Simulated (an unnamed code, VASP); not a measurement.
**Ge in VASP and in the unnamed code**

The input INCAR:

```
PREC = Accurate
ENCUT = 520
EDIFF = 1E-7
ISMEAR = 0
SIGMA = 0.1
LREAL = False
LASPH = True
NELM = 80
ALGO = Normal
ISIF = 2
LWAVE = False
LCHARG = False
LDIPOL = True
IDIPOL = 3
DIPOL = 0.5 0.5 0.389
GGA = PE
IVDW = 12
NBANDS = 36
```

The input KPOINTS:

```
Automatic mesh
0
Gamma
  9 9 1
```

POSCAR

```
Ge
1.0
    4.0226895460      0.0000000000      0.0000000000
   -2.0113447730      3.4837513384      0.0000000000
    0.0000000000      0.0000000000     18.8685220369
Ge
4
Direct
    0.3333333333      0.6666666667      0.2747571330
    0.6666666667      0.3333333333      0.2384924474
    0.1111111111      0.8888888889      0.5389146016
    0.4444444444      0.5555555556      0.5026499161
```

Input for the unnamed code:

```yaml
crystal:
  lattice:
    - [4.022689546, 0.0, 0.0]
    - [-2.011344773, 3.4837513384, 0.0]
    - [0.0, 0.0, 18.8685220369]
  atoms:
    - { symbol: Ge, position: [0.3333333333, 0.6666666667, 0.274757133] }
    - { symbol: Ge, position: [0.6666666667, 0.3333333333, 0.2384924474] }
    - { symbol: Ge, position: [0.1111111111, 0.8888888889, 0.5389146016] }
    - { symbol: Ge, position: [0.4444444444, 0.5555555556, 0.5026499161] }
basis:
  ecutwfc: 420
kpoints:
  mp_grid: { grid: [9, 9, 1] }
hamiltonian:
  xc: pbe
  pseudopotentials: { kind: paw, paw: { folder: soft_1 } }
  dispersion: d3bj
scf:
  occupations: { method: gaussian, width: 0.1 }
output:
  forces: true
  eigenvalues: true
  write_density: true
  write_potential: true
  elf: true
  volumetric_format: npy
efield:
  axis: 3
  dipole_correction: true
  ramp_width: 0.04
```

Alike in both runs: task single point; functional PBE; dispersion D3(BJ); k mesh 9 × 9 × 1; occupations gaussian, width 0.1 eV; no spin polarisation.

|  | VASP | unnamed code |
| --- | --- | --- |
| version | VASP 6.6.1 | unnamed code |
| potentials or method | VASP PAW PBE potentials, release 64 (Ge_d) | scalar-relativistic, plane waves, PAW |
| plane-wave cutoff (eV) | 520 | 420 |
| valence electrons in the cell | 56 | 56 |

```tsv
	VASP	unnamed code	unnamed code less VASP
gap on the k mesh at the Fermi level (eV)	0.11	0.11	0.000
least direct gap on the mesh (eV)	0.11	0.11	0.000
rms of the force components (eV/Å)	0.058	0.058	-0.0002
```

Atom by atom the forces differ by 0.001 eV/Å (rms over components). The unnamed code's warnings: xc potential rough in thin density.

Time and hardware:

- unnamed code: 19 s of wall time on 1 thread of an Arm Neoverse V2, started by `dft run input.yaml --threads 1 --pin off --max-ram 3072MiB --backend cpu --events-out ev --progress --plain --runs-dir out`.

Each run was timed once on a host shared with other jobs, which can slow it. A run may also have computed things that aren't shown. The unnamed code was a development build. These times show the scale of the cost.
